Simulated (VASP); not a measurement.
# GaSe4 (P-43m) in VASP: further runs, part 2 of 2

VASP 6.6.1.

**3. Relaxation of cell and atoms, PBE**

This run uses another cell than the first one, of 32.29 Å³/atom.

Input file INCAR:

```
PREC = Accurate
ENCUT = 500
EDIFF = 1E-7
ISMEAR = 0
SIGMA = 0.2
LREAL = F
LASPH = T
NELM = 120
ALGO = Normal
ISIF = 3
LWAVE = F
LCHARG = F
GGA = PE
IBRION = 2
NSW = 36
EDIFFG = -0.08
GGA_COMPAT = F
NELMIN = 4
```

Input file KPOINTS:

```
Automatic mesh
0
Gamma
  3 3 3
```

Input file POSCAR:

```
GaSe4
1.0
    5.4453587300      0.0000000000      0.0000000000
    0.0000000000      5.4453587300      0.0000000000
    0.0000000000      0.0000000000      5.4453587300
Ga Se
1 4
Direct
    0.0000000000      0.0000000000      0.0000000000
    0.2437810800      0.7562189200      0.7562189200
    0.7562189200      0.2437810800      0.7562189200
    0.7562189200      0.7562189200      0.2437810800
    0.2437810800      0.2437810800      0.2437810800
```

Potentials or basis: VASP PAW PBE potentials, release 64 (Ga_d, Se).

The run is started by

```console
$ cat potpaw_PBE.64/Ga_d/POTCAR potpaw_PBE.64/Se/POTCAR > POTCAR
$ mpirun -np 1 vasp_std > vasp.out
```

OUTCAR:

```text
PREC = Accurate
   ENCUT = 500
   EDIFF = 1E-7
   ISMEAR = 0
   LREAL = F
   LASPH = T
   NELM = 120
   ISIF = 3
   GGA = PE
   IBRION = 2
   NSW = 36
   EDIFFG = -0.08
   NELMIN = 4

 ion  position               nearest neighbor table
   1  0.000  0.000  0.000-   2 2.30   3 2.30   4 2.30   5 2.30
   2  0.244  0.756  0.756-   1 2.30
   3  0.756  0.244  0.756-   1 2.30
   4  0.756  0.756  0.244-   1 2.30
   5  0.244  0.244  0.244-   1 2.30

  LATTYP: Found a simple cubic cell.
 ALAT       =     5.4453587300

  Lattice vectors:

 A1 = (   5.4453587300,   0.0000000000,   0.0000000000)
 A2 = (   0.0000000000,   5.4453587300,   0.0000000000)
 A3 = (   0.0000000000,   0.0000000000,   5.4453587300)

Analysis of symmetry for initial positions (statically):
=====================================================================
 Subroutine PRICEL returns:
 Original cell was already a primitive cell.

 Routine SETGRP: Setting up the symmetry group for a
 simple cubic supercell.
[... 151 lines left out ...]
  ---------------------------------------------------
  free energy    TOTEN  =       -14.06202806 eV

  energy without entropy =      -13.89419041  energy(sigma->0) =      -13.97810923

------------------------ aborting loop because EDIFF is reached ----------------------------------------

  FORCE on cell =-STRESS in cart. coord.  units (eV):
  Direction    XX          YY          ZZ          XY          YZ          ZX
  --------------------------------------------------------------------------------------
  -------------------------------------------------------------------------------------
  Total       -0.3146108     -0.3146108     -0.3146108     -0.0000000      0.0000000     -0.0000000
  in kB       -3.1217976     -3.1217976     -3.1217976     -0.0000000      0.0000000     -0.0000000
  external PRESSURE =      -3.1217976 kB  Pullay stress =       0.0000000 kB
[... 98 lines left out ...]
  FREE ENERGIE OF THE ION-ELECTRON SYSTEM (eV)
  ---------------------------------------------------
  free  energy   TOTEN  =       -14.4405139518 eV

  energy  without entropy=      -14.2567024015  energy(sigma->0) =      -14.34860818

[... ionic steps 4 to 8 ...]

--------------------------------------- Ionic step        9  -------------------------------------------

 number of electron      36.9999984 magnetization

------------------------ aborting loop because EDIFF is reached ----------------------------------------
[... 73 lines left out ...]
--------------------------------------- Ionic step       11  -------------------------------------------

 number of electron      36.9999983 magnetization

 Free energy of the ion-electron system (eV)
  ---------------------------------------------------
  ext. energy  EPLUGINS =         0.00000000
  ---------------------------------------------------
  free energy    TOTEN  =       -15.27679628 eV

  energy without entropy =      -15.18433566  energy(sigma->0) =      -15.23056597

 E-fermi :   3.1242     XC(G=0):  -9.6781

 val. band max:        3.0679659607   @ k =   0.3333   0.3333   0.3333
 cond. band min:       3.2997002759   @ k =   0.3333   0.3333   0.0000
 fundamental gap:      0.2317343152
 Fermi energy:         3.1241896589

 k-point     1 :       0.0000    0.0000    0.0000
  band No.  band energies     occupation
      1     -11.4166      2.00000
      2     -11.4166      2.00000
      3     -11.4166      2.00000
      4     -11.2919      2.00000
      5     -11.2919      2.00000
      6     -11.1653      2.00000
[... 121 lines left out ...]
  FREE ENERGIE OF THE ION-ELECTRON SYSTEM (eV)
  ---------------------------------------------------
  free  energy   TOTEN  =       -15.2767962787 eV

  energy  without entropy=      -15.1843356648  energy(sigma->0) =      -15.23056597

 reached required accuracy - stopping structural energy minimisation
```

OSZICAR:

```text
N       E                     dE             d eps       ncg     rms          rms(c)
DAV:   1     0.258480285644E+03    0.25848E+03   -0.15687E+04   184   0.158E+03
DAV:   2     0.150272525921E+02   -0.24345E+03   -0.23955E+03   196   0.319E+02
DAV:   3    -0.128357551243E+02   -0.27863E+02   -0.27071E+02   218   0.108E+02
[... 124 lines left out ...]
DAV:   4    -0.152767919273E+02    0.22533E-04   -0.18360E-04   258   0.842E-02    0.258E-02
DAV:   5    -0.152767961891E+02   -0.42619E-05   -0.33711E-05   212   0.334E-02    0.774E-03
DAV:   6    -0.152767964902E+02   -0.30106E-06   -0.92336E-07   260   0.152E-02    0.459E-03
DAV:   7    -0.152767962450E+02    0.24524E-06   -0.59488E-07   172   0.556E-03    0.113E-03
DAV:   8    -0.152767962787E+02   -0.33704E-07   -0.12164E-07    94   0.330E-03
  11 F= -.15276796E+02 E0= -.15230566E+02  d E =-.815135E-02
```

CONTCAR:

```text
GaSe4
   1.00000000000000
     4.9251362645077563    0.0000000000000000   -0.0000000000000001
    -0.0000000000000000    4.9251362645077563   -0.0000000000000001
     0.0000000000000002    0.0000000000000001    4.9251362645077554
  Ga              Se
     1     4
Direct
     0.0000000000000000    0.0000000000000000    0.0000000000000000
     0.2861573643763480    0.7138426356236521    0.7138426356236521
     0.7138426356236521    0.2861573643763480    0.7138426356236521
     0.7138426356236521    0.7138426356236521    0.2861573643763480
     0.2861573643763480    0.2861573643763480    0.2861573643763480

  0.00000000E+00  0.00000000E+00  0.00000000E+00
  0.00000000E+00  0.00000000E+00  0.00000000E+00
  0.00000000E+00  0.00000000E+00  0.00000000E+00
  0.00000000E+00  0.00000000E+00  0.00000000E+00
  0.00000000E+00  0.00000000E+00  0.00000000E+00
```

Run time: 2 min. Hardware: 1 thread of Intel Xeon 8481C, shared host; peak memory 0.24 GiB.

What came out:

```yaml
Free_energy: -15.2768 eV
Relaxed_volume: 23.89 Å³/atom
Relaxed_cell: a = 4.925 Å, b = 4.925 Å, c = 4.925 Å, α = 90.00°, β = 90.00°, γ = 90.00°
Space_group_after_relaxing_to_0.1_Å: P-43m (No. 215)
Energy_gained_by_relaxing: 243.0 meV/atom
Ionic_steps: 11
Pressure_after_relaxing: -0.4 GPa
Largest_force_after_relaxing: 0.007 eV/Å
Band_gap_on_the_k_mesh: zero (an odd number of electrons rules out a gap without spin polarisation)
```

Forces on the atoms (eV/Å):
```
Ga   0.000  0.000  0.000
Se  -0.004  0.004  0.004
Se   0.004 -0.004  0.004
Se   0.004  0.004 -0.004
Se  -0.004 -0.004 -0.004
```

Step by step:
```tsv
step	energy change (eV)	largest force (eV/Å)	pressure (GPa)	volume (Å³)
1	0.0000	1.2564	-0.31	161.47
2	-0.2367	0.6271	-2.19	160.00
3	-0.3785	0.2796	-5.28	156.68
4	-0.4952	0.2511	-5.24	152.38
5	-0.8318	0.1232	-4.68	139.95
6	-1.1957	0.2837	0.29	117.16
7	-1.1943	0.0832	-1.67	122.41
8	-1.2065	0.1570	-0.85	119.97
9	-1.2066	0.1825	-0.60	119.30
10	-1.2117	0.1141	-0.56	119.37
11	-1.2148	0.0074	-0.45	119.47
```

Final structure:
```xyz
5
Lattice="4.9251 0.0000 0.0000 0.0000 4.9251 0.0000 0.0000 0.0000 4.9251" Properties=species:S:1:pos:R:3 pbc="T T T"
Ga    0.0000    0.0000    0.0000
Se    1.4094    3.5158    3.5158
Se    3.5158    1.4094    3.5158
Se    3.5158    3.5158    1.4094
Se    1.4094    1.4094    1.4094
```

Levels at points of the mesh, in eV from the Fermi level:
```csv
k point,band 16,band 17,band 18,band 19,band 20,band 21
"(0.00, 0.00, 0.00)",-0.34,-0.34,-0.34,1.05,1.06,1.06
```

Caveat: the k points lie up to 0.43 Å⁻¹ apart in the final cell, too coarse for converged energies and pressures of a metal; the volume moved by over 15 % at a fixed basis, so the end points are rough; an odd number of electrons without spin polarisation forces a metal; a magnetic or distorted state may lie lower.

The gap in the log of VASP goes by the Fermi energy; the results here count the filled bands.